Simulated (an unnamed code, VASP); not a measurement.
SnO2 in VASP and in the unnamed code

INCAR

```
PREC     = Accurate       # precision mode
ENCUT    = 520            # plane-wave cutoff, eV
EDIFF    = 1E-6           # SCF threshold, eV
ISMEAR   = 0              # smearing method
SIGMA    = 0.05           # smearing width, eV
LREAL    = False          # projectors in reciprocal space
LASPH    = True           # aspherical terms in the spheres
NELM     = 60             # most SCF steps
ALGO     = Normal         # electronic algorithm
ISIF     = 2              # what is computed and relaxed
LWAVE    = False          # write WAVECAR
LCHARG   = False          # write CHGCAR
GGA      = PE             # functional
NBANDS   = 35             # bands
```

Contents of KPOINTS:

```
Automatic mesh
0
Gamma
  6 6 8
```

Contents of POSCAR:

```
SnO2
1.0
    4.8277932898      0.0000000000      0.0000000000
    0.0000000000      4.8278069739      0.0000000000
    0.0000000000      0.0000000000      3.2379014683
Sn O
2 4
Direct
    0.4940854925      0.4923786679      0.5000000000
    0.0059244324     -0.0076290438      0.0000000000
    0.2952489219      0.3226321779      0.0000000000
    0.8424669070      0.2339454870      0.5000000000
    0.2047142576      0.8226014719      0.5000000000
    0.6574962725      0.7339761930      0.0000000000
```

Input for the unnamed code:

```yaml
crystal:
  lattice:
    - [4.8277932898, 0.0, 0.0]
    - [0.0, 4.8278069739, 0.0]
    - [0.0, 0.0, 3.2379014683]
  atoms:
    - { symbol: Sn, position: [0.4940854925, 0.4923786679, 0.5] }
    - { symbol: Sn, position: [0.0059244324, -0.0076290438, 0.0] }
    - { symbol: O, position: [0.2952489219, 0.3226321779, 0.0] }
    - { symbol: O, position: [0.842466907, 0.233945487, 0.5] }
    - { symbol: O, position: [0.2047142576, 0.8226014719, 0.5] }
    - { symbol: O, position: [0.6574962725, 0.733976193, 0.0] }
basis:
  ecutwfc: 520.0
kpoints:
  mp_grid: { grid: [6, 6, 8] }
hamiltonian:
  xc: pbe
  pseudopotentials: { kind: paw, paw: { folder: soft_1 } }
scf:
  occupations: { method: gaussian, width: 0.05 }
output:
  forces: true
  stress: true
  eigenvalues: true
```

Change from the starting cell: mode 4 frozen in at +0.084 Å and mode 7 at -0.178 Å (largest displacements).

Alike in both runs: task single point; functional PBE; k mesh 6 × 6 × 8; occupations gaussian, width 0.05 eV; no spin polarisation.

|  | VASP | unnamed code |
| --- | --- | --- |
| version | VASP 6.6.1 | unnamed code |
| potentials or method | VASP PAW PBE potentials, release 64 (Sn_d, O) | scalar-relativistic, plane waves, PAW |
| plane-wave cutoff (eV) | 520 | 520 |
| valence electrons in the cell | 52 | 52 |

|  | VASP | unnamed code | unnamed code less VASP |
| --- | --- | --- | --- |
| gap on the k mesh at the Fermi level (eV) | 0.82 | 0.84 | +0.014 |
| least direct gap on the mesh (eV) | 0.82 | 0.84 | +0.014 |
| pressure (GPa) | 0.1 | -0.5 | -0.57 |
| traceless stress, the component that is largest in VASP (GPa) | -1.94 | -1.82 | +0.114 |
| rms of the force components (eV/Å) | 0.455 | 0.454 | -0.0013 |

Atom by atom the forces differ by 0.011 eV/Å (rms over components).

Run times:

|  | VASP | unnamed code |
| --- | --- | --- |
| wall time | not given | 32 s |
| run on | 1 core | 2 threads |
| processor | Intel Xeon 8259CL | Arm Neoverse N1 |
| launch command | `mpirun -np 1 vasp_std > vasp.out` | `dft run input.yaml --threads 2 --pin off --max-ram 4096MiB --backend cpu --events-out ev --progress --plain --runs-dir out` |

Each run was timed once on a host shared with other jobs, which can slow it. A run may also have computed things that aren't shown. The unnamed code was a development build.
